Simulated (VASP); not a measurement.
# Zn (Fd-3m) in VASP: further runs, part 2 of 2

VASP 6.6.1.

### Step 4. Single point, LDA (16.68 Å³/atom)

This run uses another cell than the first one, of 16.68 Å³/atom.

The input, INCAR:

```
SYSTEM = Zn
ALGO     = Normal         ! electronic algorithm
EDIFF    = 1E-6           ! SCF threshold, eV
ENCUT    = 500            ! plane-wave cutoff, eV
GGA      = CA             ! functional
GGA_COMPAT= .False.      
ISIF     = 2              ! what is computed and relaxed
ISMEAR   = -1             ! smearing method
LASPH    = .True.         ! aspherical terms in the spheres
LCHARG   = .False.        ! write CHGCAR
LREAL    = .False.        ! projectors in reciprocal space
LWAVE    = .False.        ! write WAVECAR
NBANDS   = 19             ! bands
NELM     = 120            ! most SCF steps
PREC     = Accurate       ! precision mode
SIGMA    = 0.1            ! smearing width, eV
```

The input, KPOINTS:

```
k-points
0
Gamma
  13 13 13
  0 0 0
```

The input, POSCAR:

```
Zn
1.0
    0.0000000000      2.5551269045      2.5551269045
    2.5551269045      0.0000000000      2.5551269045
    2.5551269045      2.5551269045      0.0000000000
Zn
2
Direct
   -0.1250000000     -0.1250000000     -0.1250000000
    0.1250000000      0.1250000000      0.1250000000
```

Potentials or basis: VASP PAW LDA potentials, release 64 (Zn).

On the command line:

```sh
> cat potpaw_LDA.64/Zn/POTCAR > POTCAR
> mpirun -np 1 vasp_std > vasp.out
```

OUTCAR:

```text
SYSTEM = Zn
   EDIFF = 1E-6
   ENCUT = 500
   GGA = CA
   ISIF = 2
   ISMEAR = -1
   LASPH = .True.
   LREAL = .False.
   NELM = 120
   PREC = Accurate

 ion  position               nearest neighbor table
   1  0.875  0.875  0.875-   2 2.21   2 2.21   2 2.21   2 2.21
   2  0.125  0.125  0.125-   1 2.21   1 2.21   1 2.21   1 2.21

  LATTYP: Found a face centered cubic cell.
 ALAT       =     5.1102538090

  Lattice vectors:

 A1 = (   0.0000000000,   2.5551269045,   2.5551269045)
 A2 = (   2.5551269045,   0.0000000000,   2.5551269045)
 A3 = (   2.5551269045,   2.5551269045,   0.0000000000)

Analysis of symmetry for initial positions (statically):
=====================================================================
 Subroutine PRICEL returns:
 Original cell was already a primitive cell.

 Routine SETGRP: Setting up the symmetry group for a
 face centered cubic supercell.

 Subroutine GETGRP returns: Found 48 space group operations
 (whereof 12 operations were pure point group operations)
 out of a pool of 48 trial point group operations.

[... 159 lines left out ...]
  free energy    TOTEN  =        -2.04202786 eV

  energy without entropy =       -2.01936443  energy(sigma->0) =       -2.03069615

 E-fermi :   1.9366     XC(G=0): -11.1465

 val. band max:        1.9036884067   @ k =   0.3846   0.2308   0.0000
 cond. band min:       2.0052087448   @ k =  -0.4615   0.3846   0.0769
 fundamental gap:      0.1015203381
 Fermi energy:         1.9366311154

 k-point     1 :       0.0000    0.0000    0.0000
  band No.  band energies     occupation
      1      -7.7556      2.00000
      2      -6.6538      2.00000
      3      -6.6538      2.00000
      4      -6.6538      2.00000
      5      -6.6032      2.00000
      6      -6.6032      2.00000
[... 505 lines left out ...]
      6      -6.2795      2.00000
[... 11 lines left out ...]
     18      14.4420      0.00000
     19      15.9630      0.00000

 [... further k-points ...]

------------------------ aborting loop because EDIFF is reached ----------------------------------------

  FORCE on cell =-STRESS in cart. coord.  units (eV):
  Direction    XX          YY          ZZ          XY          YZ          ZX
  --------------------------------------------------------------------------------------
  -------------------------------------------------------------------------------------
  Total        4.2387670      4.2387670      4.2387670     -0.0000000      0.0000000      0.0000000
  in kB      203.5554364    203.5554364    203.5554364     -0.0000000      0.0000000      0.0000000
  external PRESSURE =     203.5554364 kB  Pullay stress =       0.0000000 kB

 VOLUME and BASIS-vectors are now :
 -----------------------------------------------------------------------------
  energy-cutoff  :      500.00
  volume of cell :       33.36
      direct lattice vectors                 reciprocal lattice vectors
     0.000000000  2.555126904  2.555126904    -0.195684997  0.195684997  0.195684997
     2.555126904  0.000000000  2.555126904     0.195684997 -0.195684997  0.195684997
     2.555126904  2.555126904  0.000000000     0.195684997  0.195684997 -0.195684997

 POSITION                                       TOTAL-FORCE (eV/Angst)
 -----------------------------------------------------------------------------------
      4.47147      4.47147      4.47147         0.000000     -0.000000     -0.000000
      0.63878      0.63878      0.63878        -0.000000      0.000000      0.000000
 -----------------------------------------------------------------------------------
    total drift:                                0.000000      0.000000     -0.000000

  FREE ENERGIE OF THE ION-ELECTRON SYSTEM (eV)
  ---------------------------------------------------
  free  energy   TOTEN  =        -2.0420278632 eV

  energy  without entropy=       -2.0193644336  energy(sigma->0) =       -2.03069615
```

OSZICAR:

```text
N       E                     dE             d eps       ncg     rms          rms(c)
DAV:   1     0.116496616082E+03    0.11650E+03   -0.12052E+04  3240   0.190E+03
DAV:   2     0.375164279328E+01   -0.11274E+03   -0.10962E+03  3201   0.295E+02
DAV:   3    -0.228149206451E+01   -0.60331E+01   -0.60078E+01  3595   0.751E+01
DAV:   4    -0.232730820967E+01   -0.45816E-01   -0.45806E-01  3488   0.695E+00
DAV:   5    -0.232738137639E+01   -0.73167E-04   -0.73167E-04  3503   0.250E-01    0.533E+00
DAV:   6    -0.207468820754E+01    0.25269E+00   -0.87078E-01  3809   0.201E+01    0.347E+00
DAV:   7    -0.205177280117E+01    0.22915E-01   -0.40918E-02  3701   0.336E+00    0.171E+00
DAV:   8    -0.204207136283E+01    0.97014E-02   -0.25375E-03  4492   0.628E-01    0.696E-02
DAV:   9    -0.204202262236E+01    0.48740E-04   -0.24583E-04  4159   0.167E-01    0.386E-02
DAV:  10    -0.204202836819E+01   -0.57458E-05   -0.27096E-05  3361   0.372E-02    0.655E-03
DAV:  11    -0.204202786319E+01    0.50500E-06   -0.10991E-06  2195   0.205E-02
   1 F= -.20420279E+01 E0= -.20306961E+01  d E =-.226634E-01
```

It took 30 s on 1 thread of Intel Xeon 8481C, shared host; peak memory 0.16 GiB.

What came out:

| Property | Result |
| --- | --- |
| Free energy | -2.0420 eV |
| Pressure | 20.4 GPa |
| Band gap on the k mesh | zero (bands 12 and 13 overlap by 8.60 eV) |

Caveat: the cell stands under pressure.

### Step 5. Overview

```tsv
cell	gap on the mesh (eV)	pressure (GPa)
a = 3.116 Å, angles 60.0°, 2 atoms	none	163.2
a = 3.274 Å, angles 60.0°, 2 atoms	none	90.3
a = 3.613 Å, angles 60.0°, 2 atoms	none	20.4
```

Alike in all rows: task single point; level LDA; potentials or basis VASP PAW LDA potentials, release 64 (Zn); no spin polarisation; k mesh 13 × 13 × 13; cutoff (eV) 500; smearing fermi-dirac 0.1 eV.

Caveats: the cell stands under pressure.

Absolute energies hang on the potentials; compare differences alone.

The gap in the log of VASP goes by the Fermi energy; the results here count the filled bands.